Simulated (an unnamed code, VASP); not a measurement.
**YbGe2Ru2: VASP beside the unnamed code**

```
CELL_PARAMETERS angstrom
0.00000 4.24802 0.00000
4.24802 0.00000 0.00000
2.12401 2.12401 -4.86287
ATOMIC_POSITIONS crystal
Ru 0.75000 0.25000 0.50000
Ru 0.25000 0.75000 0.50000
Yb 0.00000 0.00000 0.00000
Ge 0.37500 0.37500 0.25000
Ge 0.62500 0.62500 0.75000
```

Alike in both runs: task single point; functional r2SCAN; k mesh 5 × 5 × 5; occupations fermi-dirac, width 0.0796 eV; non-collinear spin, spin-orbit coupling.

|  | VASP | unnamed code |
| --- | --- | --- |
| version | VASP 6.6.1 | unnamed code |
| potentials or method | VASP PAW PBE potentials, release 64 (Ru_pv, Yb, Ge_d) | PAW plane waves |
| plane-wave cutoff (eV) | 520 | 500 |
| valence electrons in the cell | 80 | 84 |

The unnamed code gave:

| Property | Result |
| --- | --- |
| pressure (GPa) | -1.1 |
| traceless stress, the component that is largest in VASP (GPa) | 3.42 |
| rms of the force components (eV/Å) | 0.415 |

Task: Which values does VASP return?

Result: Pressure (GPa): -0.7; traceless stress, the component that is largest in VASP (GPa): 3.37; rms of the force components (eV/Å): 0.409.

VASP's potentials were made for PBE, not for r2SCAN. Atom by atom the forces differ by 0.006 eV/Å (rms over components). VASP's potentials hold 80 valence electrons a cell and the unnamed code's 84, so a difference there can come from the potentials and not from the codes.
